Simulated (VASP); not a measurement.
Wanted: the native input for a VASP 6.6.1 run.

- Task: relaxation of cell and atoms
- Functional: PBE
- Potentials or basis: VASP PAW PBE potentials, release 64 (Ti_sv, B)
- Cutoff: 500 eV
- k mesh: 22 × 22 × 22
- Occupations: gaussian, width 0.1 eV
- Spin: no spin polarisation
- Dipole correction: no
- Further INCAR settings: ALGO = Normal; EDIFF = 1e-07; IBRION = 2; EDIFFG = -0.01; NSW = 100; ISIF = 3

The structure of TiB lies in POSCAR:

```
TiB
1.0
    0.0000000000      2.2647039368      2.2647039368
    2.2647039368      0.0000000000      2.2647039368
    2.2647039368      2.2647039368      0.0000000000
Ti B
1 1
Direct
    0.0000000000      0.0000000000      0.0000000000
    0.5000000000      0.5000000000      0.5000000000
```

The cell was generated, and may not be a known phase.

One way to write it, as run:

INCAR

```
PREC = Accurate
ENCUT = 500
EDIFF = 1E-7
ISMEAR = 0
SIGMA = 0.1
LREAL = F
LASPH = T
NELM = 120
ALGO = Normal
ISIF = 3
LWAVE = F
LCHARG = F
GGA = PE
IBRION = 2
NSW = 100
EDIFFG = -0.01
GGA_COMPAT = F
NELMIN = 4
```

KPOINTS

```
regular mesh
0
Gamma
  22 22 22
```

Potentials or basis: VASP PAW PBE potentials, release 64 (Ti_sv, B).

Run with:

```bash
$ cat potpaw_PBE.64/Ti_sv/POTCAR potpaw_PBE.64/B/POTCAR > POTCAR
$ mpirun -np 1 vasp_std > vasp.out
```

Results of the run:

```
Relaxed volume                        : 11.63 Å³/atom
Relaxed cell                          : a = 3.204 Å, b = 3.204 Å, c = 3.204 Å, α = 60.00°, β = 60.00°, γ = 60.00°
Space group after relaxing (to 0.1 Å) : Fm-3m (No. 225)
Energy gained by relaxing             : 0.0 meV/atom
Ionic steps                           : 3
Pressure after relaxing               : 0.0 GPa
Band gap on the k mesh                : zero (an odd number of electrons rules out a gap without spin polarisation)
```

Caveat: an odd number of electrons without spin polarisation forces a metal; a magnetic or distorted state may lie lower.

Run time: 95 s on 1 thread of Intel(R) Xeon(R) Processor (Emerald Rapids), on a shared host, peak memory 0.22 GiB.
